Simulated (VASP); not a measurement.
# BaZrO3 (Pm-3m) in VASP: single point with r2SCAN

Aim: the single point of BaZrO3 with r2SCAN.

Program: VASP 6.6.1. These are calculated values, not measurements. Logs are shortened: lines on timing, memory, paths and dates and some standing lists are left out, and cuts for length are marked.

### 1 The cell of the first run

Symmetry: Pm-3m, No. 221, cubic system. The conventional cell has a = 4.173 Å, b = 4.173 Å, c = 4.173 Å, α = 90.00°, β = 90.00°, γ = 90.00°. Ba (site symmetry m-3m) has 12 O at 2.95 Å and 8 Zr at 3.61 Å within 3.9 Å. Zr (site symmetry m-3m) has 6 O at 2.09 Å within 2.8 Å. Within 2.8 Å of O (site symmetry 4/mmm) lie 2 Zr at 2.09 Å.

### 2 Single point, r2SCAN

POSCAR reads:

```
BaZrO3
1.0
    4.1725136757      0.0000000000      0.0000000000
    0.0000000000      4.1725136757      0.0000000000
    0.0000000000      0.0000000000      4.1725136757
Ba Zr O
1 1 3
Direct
    0.0000000000      0.0000000000      0.0000000000
    0.5000000000      0.5000000000      0.5000000000
    0.0000000000      0.5000000000      0.5000000000
    0.5000000000      0.0000000000      0.5000000000
    0.5000000000      0.5000000000      0.0000000000
```

INCAR.step1 reads:

```
SYSTEM = BaZrO3
PREC = Accurate
ENCUT = 1480
ISMEAR = 0
SIGMA = 0.01
LREAL = .False.
LASPH = .True.
NELM = 120
NBANDS = 28
GGA = PE
ALGO = Normal
EDIFF = 1E-5
LWAVE = .True.
LCHARG = .False.
GGA_COMPAT = .False.
```

INCAR.step2 reads:

```
SYSTEM = BaZrO3
PREC = Accurate
ENCUT = 1480
EDIFF = 1E-6
ISMEAR = 0
SIGMA = 0.01
LREAL = .False.
LASPH = .True.
NELM = 120
ALGO = Normal
ISIF = 2
LWAVE = .False.
LCHARG = .False.
METAGGA = R2SCAN
LMIXTAU = .True.
NBANDS = 28
ISTART = 1
GGA_COMPAT = .False.
```

KPOINTS reads:

```
regular mesh
0
Gamma
  6 6 6
  0 0 0
```

Potentials or basis: VASP PAW PBE potentials, release 64 (Ba_sv, Zr_sv, O_h).

The run is started by

```
$ cat potpaw_PBE.64/Ba_sv/POTCAR potpaw_PBE.64/Zr_sv/POTCAR potpaw_PBE.64/O_h/POTCAR > POTCAR
$ cp INCAR.step1 INCAR
$ mpirun -np 1 vasp_std > vasp.out
$ cp INCAR.step2 INCAR
$ mpirun -np 1 vasp_std > vasp.out
```

OUTCAR:

```text
SYSTEM = BaZrO3
   PREC = Accurate
   ENCUT = 1480
   EDIFF = 1E-6
   ISMEAR = 0
   LREAL = .False.
   LASPH = .True.
   NELM = 120
   ISIF = 2
   METAGGA = R2SCAN
   ISTART = 1

 ion  position               nearest neighbor table
   1  0.000  0.000  0.000-   3 2.95   4 2.95   5 2.95   3 2.95   4 2.95   3 2.95   5 2.95   3 2.95
                             4 2.95   5 2.95   4 2.95   5 2.95   2 3.61   2 3.61   2 3.61   2 3.61
   2  0.500  0.500  0.500-   3 2.09   4 2.09   5 2.09   5 2.09   4 2.09   3 2.09   1 3.61   1 3.61
                             1 3.61   1 3.61   1 3.61   1 3.61   1 3.61   1 3.61
   3  0.000  0.500  0.500-   2 2.09   2 2.09   1 2.95   1 2.95   1 2.95   1 2.95
   4  0.500  0.000  0.500-   2 2.09   2 2.09   1 2.95   1 2.95   1 2.95   1 2.95
   5  0.500  0.500  0.000-   2 2.09   2 2.09   1 2.95   1 2.95   1 2.95   1 2.95

  LATTYP: Found a simple cubic cell.
 ALAT       =     4.1725136757

  Lattice vectors:

 A1 = (   4.1725136757,   0.0000000000,   0.0000000000)
 A2 = (   0.0000000000,   4.1725136757,   0.0000000000)
 A3 = (   0.0000000000,   0.0000000000,   4.1725136757)

Analysis of symmetry for initial positions (statically):
=====================================================================
 Subroutine PRICEL returns:
 Original cell was already a primitive cell.

 Routine SETGRP: Setting up the symmetry group for a
 simple cubic supercell.

 Subroutine GETGRP returns: Found 48 space group operations
 (whereof 48 operations were pure point group operations)
 out of a pool of 48 trial point group operations.

The static configuration has the point symmetry O_h .

Analysis of symmetry for dynamics (positions and initial velocities):
=====================================================================
 Subroutine PRICEL returns:
 Original cell was already a primitive cell.

 Routine SETGRP: Setting up the symmetry group for a
 simple cubic supercell.

 Subroutine GETGRP returns: Found 48 space group operations
 (whereof 48 operations were pure point group operations)
 out of a pool of 48 trial point group operations.

The dynamic configuration has the point symmetry O_h .

 Subroutine INISYM returns: Found 48 space group operations
 (whereof 48 operations are pure point group operations),
 and found     1 'primitive' translations

----------------------------------------------------------------------------------------

                                     Primitive cell

  volume of cell :      72.6429

  direct lattice vectors                    reciprocal lattice vectors
     4.172513676  0.000000000  0.000000000     0.239663684  0.000000000  0.000000000
     0.000000000  4.172513676  0.000000000     0.000000000  0.239663684  0.000000000
     0.000000000  0.000000000  4.172513676     0.000000000  0.000000000  0.239663684

  length of vectors
     4.172513676  4.172513676  4.172513676     0.239663684  0.239663684  0.239663684

  position of ions in fractional coordinates (direct lattice)
     0.000000000  0.000000000  0.000000000
     0.500000000  0.500000000  0.500000000
     0.000000000  0.500000000  0.500000000
     0.500000000  0.000000000  0.500000000
     0.500000000  0.500000000  0.000000000

  ion indices of the primitive-cell ions
   primitive index   ion index
                 1           1
                 2           2
                 3           3
                 4           4
                 5           5

----------------------------------------------------------------------------------------

 KPOINTS: regular mesh

Automatic generation of k-mesh.
 Grid dimensions read from file:
 generate k-points for:    6    6    6

 Generating k-lattice:

  Cartesian coordinates                     Fractional coordinates (reciprocal lattice)
     0.039943947  0.000000000  0.000000000     0.166666667  0.000000000  0.000000000
     0.000000000  0.039943947  0.000000000     0.000000000  0.166666667  0.000000000
     0.000000000  0.000000000  0.039943947     0.000000000  0.000000000  0.166666667

  Length of vectors
     0.039943947  0.039943947  0.039943947

  Shift w.r.t. Gamma in fractional coordinates (k-lattice)
     0.000000000  0.000000000  0.000000000

 Subroutine IBZKPT returns following result:
 ===========================================

 Found     20 irreducible k-points:

 Following reciprocal coordinates:
            Coordinates               Weight
  0.000000  0.000000  0.000000      1.000000
  0.166667  0.000000  0.000000      6.000000
  0.333333  0.000000  0.000000      6.000000
  0.500000  0.000000  0.000000      3.000000
  0.166667  0.166667  0.000000     12.000000
  0.333333  0.166667  0.000000     24.000000
[... 12 lines left out ...]
  0.500000  0.500000  0.333333      6.000000
  0.500000  0.500000  0.500000      1.000000
   k-points           NKPTS =     20   k-points in BZ     NKDIM =     20   number of bands    NBANDS=     28
   number of dos      NEDOS =    301   number of ions     NIONS =      5
   total plane-waves  NPLWV = 157464
   dimension x,y,z NGX =    54 NGY =   54 NGZ =   54
   dimension x,y,z NGXF=   108 NGYF=  108 NGZF=  108
   ions per type =               1   1   3
   NGX,Y,Z   is equivalent  to a cutoff of  21.52, 21.52, 21.52 a.u.
   NGXF,Y,Z  is equivalent  to a cutoff of  43.03, 43.03, 43.03 a.u.
 SYSTEM =  BaZrO3
   PREC   = accura    normal or accurate (medium, high low for compatibility)
   ISTART =      1    job   : 0-new  1-cont  2-samecut
   ICHARG =      0    charge: 1-file 2-atom 10-const
   ISPIN  =      1    spin polarized calculation?
   LNONCOLLINEAR =      F non collinear calculations
   LSORBIT =      F    spin-orbit coupling
   LASPH  =      T    aspherical Exc in radial PAW
   ENCUT  = 1480.0 eV 108.78 Ry   10.43 a.u.  13.09 13.09 13.09*2*pi/ulx,y,z
   NELM   =    120;   NELMIN=  2; NELMDL=  0     # of ELM steps
   EDIFF  = 0.1E-05   stopping-criterion for ELM
   LREAL  =      F    real-space projection
   EDIFFG = 0.1E-04   stopping-criterion for IOM
   NSW    =      0    number of steps for IOM
   IBRION =     -1    ionic relax: 0-MD 1-quasi-New 2-CG
   NFREE  =      0    steps in history (QN), initial steepest desc. (CG)
   ISIF   =      2    stress and relaxation
   ISYM   =      2    0-nonsym 1-usesym 2-fastsym
   POTIM  = 0.5000    time-step for ionic-motion
   TEBEG  =    0.0;   TEEND  =   0.0 temperature during run
   PSTRESS=    0.0 pullay stress
   NELECT =      40.0000    total number of electrons
   NUPDOWN=      -1.0000    fix difference up-down
   EMIN   =  10.00;   EMAX   =-10.00  energy-range for DOS
   EFERMI =   0.00;   METHOD = LEGACY
   ISMEAR =     0;   SIGMA  =   0.01  broadening in eV -4-tet -1-fermi 0-gaus
   EFERMI_NEDOS =   21; number of points for ismear=-14 and -15
   IALGO  =     38    algorithm
   IMIX   =      4    mixing-type and parameters
     AMIX     =   0.40;   BMIX     =  1.00
     AMIX_MAG =   1.60;   BMIX_MAG =  1.00
  volume/ion in A,a.u.               =      14.53        98.04
  Fermi-wavevector in a.u.,A,eV,Ry     =   1.341829  2.535688 24.497346  1.800504
  Thomas-Fermi vector in A             =   2.470031
   LORBIT       =      0    0 simple, 1 ext, 2 COOP (PROOUT), +10 PAW based schemes
   METAGGA = R2SCAN    functional components
   LHFCALC =     F    Hartree Fock is set to
   AEXX    =    0.0000 exact exchange contribution
   IVDW    =     0    specifies the selected vdW correction
   LEPSILON=     F    determine dielectric tensor
   LRPA    =     F    only Hartree local field effects (RPA)
 non-spin polarized calculation
 Gauss-broadening in eV      SIGMA  =   0.01
  energy-cutoff  :     1480.00
  volume of cell :       72.64
 maximum number of plane-waves:      9448
 NGX is ok and might be reduce to    54
   NGX = 27   NGY = 27   NGZ = 27

 number of electron      39.9999998 magnetization

 Free energy of the ion-electron system (eV)
  ---------------------------------------------------
  ext. energy  EPLUGINS =         0.00000000
  ---------------------------------------------------
  free energy    TOTEN  =       -85.10904913 eV

  energy without entropy =      -85.10904913  energy(sigma->0) =      -85.10904913

 E-fermi :   3.9963     XC(G=0): -11.4678

 val. band max:        3.8906848934   @ k =   0.5000   0.5000   0.5000
 cond. band min:       7.6389456094   @ k =   0.0000   0.0000   0.0000
 fundamental gap:      3.7482607160
 Fermi energy:         3.9963141530

 k-point     1 :       0.0000    0.0000    0.0000
  band No.  band energies     occupation
      1     -44.5229      2.00000
      2     -22.0601      2.00000
      3     -21.9851      2.00000
      4     -21.9851      2.00000
      5     -21.9851      2.00000
      6     -13.4678      2.00000
[... 20 lines left out ...]
     27      12.0277      0.00000
     28      12.0277      0.00000

 k-point     2 :       0.1667    0.0000    0.0000
  band No.  band energies     occupation
      1     -44.5219      2.00000
      2     -22.1833      2.00000
      3     -21.9832      2.00000
      4     -21.9832      2.00000
      5     -21.9234      2.00000
      6     -13.4796      2.00000
[... 20 lines left out ...]
     27      12.0297      0.00000
     28      12.7969      0.00000

 k-point     3 :       0.3333    0.0000    0.0000
  band No.  band energies     occupation
      1     -44.5198      2.00000
      2     -22.3528      2.00000
      3     -21.9794      2.00000
      4     -21.9794      2.00000
      5     -21.8693      2.00000
      6     -13.5911      2.00000
[... 20 lines left out ...]
     27      12.2027      0.00000
     28      12.7060      0.00000

 k-point     4 :       0.5000    0.0000    0.0000
  band No.  band energies     occupation
      1     -44.5188      2.00000
      2     -22.4280      2.00000
      3     -21.9775      2.00000
      4     -21.9775      2.00000
      5     -21.8482      2.00000
      6     -13.6520      2.00000
[... 454 lines left out ...]
     27      12.8385      0.00000
     28      13.5409      0.00000

 k-point    19 :       0.5000    0.5000    0.3333
  band No.  band energies     occupation
      1     -44.5118      2.00000
      2     -22.2769      2.00000
      3     -22.2769      2.00000
      4     -22.2020      2.00000
      5     -21.9244      2.00000
      6     -12.4967      2.00000
[... 20 lines left out ...]
     27      13.1078      0.00000
     28      13.8611      0.00000

 k-point    20 :       0.5000    0.5000    0.5000
  band No.  band energies     occupation
      1     -44.5108      2.00000
      2     -22.2742      2.00000
      3     -22.2742      2.00000
      4     -22.2742      2.00000
      5     -21.9146      2.00000
      6     -12.1885      2.00000
[... 20 lines left out ...]
     27      13.7336      0.00000
     28      13.7336      0.00000

------------------------ aborting loop because EDIFF is reached ----------------------------------------

  FORCE on cell =-STRESS in cart. coord.  units (eV):
  Direction    XX          YY          ZZ          XY          YZ          ZX
  --------------------------------------------------------------------------------------
  -------------------------------------------------------------------------------------
  Total        2.2796328      2.2796328      2.2796328     -0.0000000     -0.0000000      0.0000000
  in kB       50.2784835     50.2784835     50.2784835     -0.0000000     -0.0000000      0.0000000
  external PRESSURE =      50.2784835 kB  Pullay stress =       0.0000000 kB

 VOLUME and BASIS-vectors are now :
 -----------------------------------------------------------------------------
  energy-cutoff  :     1480.00
  volume of cell :       72.64
      direct lattice vectors                 reciprocal lattice vectors
     4.172513676  0.000000000  0.000000000     0.239663684  0.000000000  0.000000000
     0.000000000  4.172513676  0.000000000     0.000000000  0.239663684  0.000000000
     0.000000000  0.000000000  4.172513676     0.000000000  0.000000000  0.239663684

 POSITION                                       TOTAL-FORCE (eV/Angst)
 -----------------------------------------------------------------------------------
      0.00000      0.00000      0.00000         0.000000      0.000000      0.000000
      2.08626      2.08626      2.08626         0.000000      0.000000      0.000000
      0.00000      2.08626      2.08626         0.000000      0.000000      0.000000
      2.08626      0.00000      2.08626         0.000000      0.000000      0.000000
      2.08626      2.08626      0.00000         0.000000      0.000000      0.000000
 -----------------------------------------------------------------------------------
    total drift:                                0.000000      0.000000      0.000000

  FREE ENERGIE OF THE ION-ELECTRON SYSTEM (eV)
  ---------------------------------------------------
  free  energy   TOTEN  =       -85.1090491327 eV

  energy  without entropy=      -85.1090491327  energy(sigma->0) =      -85.10904913
```

It took 17 min on 1 thread of Intel Xeon Platinum 8175M at 2.50GHz (Skylake/Cascade Lake), shared host; peak memory 0.56 GiB.

Results:

| Item | Value |
| --- | --- |
| Free energy | -85.1090 eV |
| Pressure | 5.0 GPa |
| Band gap on the k mesh | 3.75 eV (least direct gap 3.97 eV) |

Caveat: the cell stands under pressure; the PAW data sets were made with another functional, which shifts forces and pressure a little; spin-orbit coupling is left out, which moves the levels of the heavy elements. A k mesh can miss the band edges.
